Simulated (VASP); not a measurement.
A run of VASP 6.6.1 is set up as follows.

File INCAR:

```
ALGO = Normal
EDIFF = 1E-7
ENCUT = 520
GGA = PS
ISIF = 2
ISMEAR = 0
ISPIN = 2
LASPH = T
LCHARG = T
LELF = T
LMAXMIX = 6
LORBIT = 11
LREAL = F
LVHAR = T
LWAVE = F
MAGMOM = 2 0
NBANDS = 20
NELM = 150
PREC = Accurate
SIGMA = 0.05
```

The input KPOINTS:

```
k-points
0
Gamma
  6 6 6
```

POSCAR

```
PaS
1.0
    3.5667795068      0.0000000000      0.0000000000
    0.0000000000      3.5667795068      0.0000000000
    0.0000000000      0.0000000000      3.5667795068
Pa S
1 1
Direct
    0.0000000000      0.0000000000      0.0000000000
    0.5000000000      0.5000000000      0.5000000000
```

Potentials or basis: VASP PAW PBE potentials, release 64 (Pa, S).

The run is started by

```console
$ cat potpaw_PBE.64/Pa/POTCAR potpaw_PBE.64/S/POTCAR > POTCAR
$ mpirun -np 1 vasp_std > vasp.out
```

(1) What does it give for the pressure?

(2) What does it give for the site moments?

(3) What does it give for the band gap on the k mesh?

## Answers

(1) -17.1 GPa.

(2) Pa +0.86; S -0.02 μB.

(3) zero (filled and empty bands overlap).

Caveat: the cell stands under tension; the PAW data sets were made with another functional, which shifts forces and pressure a little; spin-orbit coupling is left out, which moves the levels of the heavy elements.

Timing: the PBEsol single point behind this (2 atoms in its input) took 19 s of wall time on one MPI rank of Intel Xeon 6975P-C (Granite Rapids). The host was shared, so the time is rough.
